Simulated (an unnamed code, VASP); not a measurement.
**One calculation of Lu, two programs**

```xyz
2
Lattice="3.5055 0.0000 0.0000 -1.7527 3.0358 0.0000 0.0000 0.0000 5.4504" Properties=species:S:1:pos:R:3 pbc="T T T"
Lu    0.0000    2.0239    1.3626
Lu    1.7527    1.0119    4.0878
```

Alike in both runs: functional r2SCAN; k mesh 15 × 15 × 8; occupations gaussian, width 0.1 eV; no spin polarisation.

The unnamed code relaxed the structure, and its values are those at the end. VASP's run is a single point on that final structure, the one shown.

```csv
,VASP,unnamed code
version,VASP 6.6.1,unnamed code
potentials or method,"VASP PAW PBE potentials, release 64 (Lu)","scalar-relativistic, plane waves, PAW"
plane-wave cutoff (eV),520,500
valence electrons in the cell,50,50
```

```tsv
	VASP	unnamed code	unnamed code less VASP
gap on the k mesh at the Fermi level (eV)	none	none	-
pressure (GPa)	0.3	0.0	-0.35
```

VASP's potentials were made for PBE, not for r2SCAN. A gap of «none» marks a metal or a gap that the smearing closes. With one functional, cell and mesh, what is left measures potentials, basis and numerics.

Neither program's run includes spin-orbit coupling.

How long it took:

- unnamed code: 296 s of wall time on 1 thread of an Arm Neoverse N1, started by `dft run input.yaml --threads 1 --pin off --max-ram 2560MiB --backend cpu --events-out ev --progress --plain --runs-dir out`.

Each time is that of a single run on a host shared with other jobs, which can slow it. The unnamed code's time covers its whole relaxation, of 4 steps. The unnamed code was a development build.
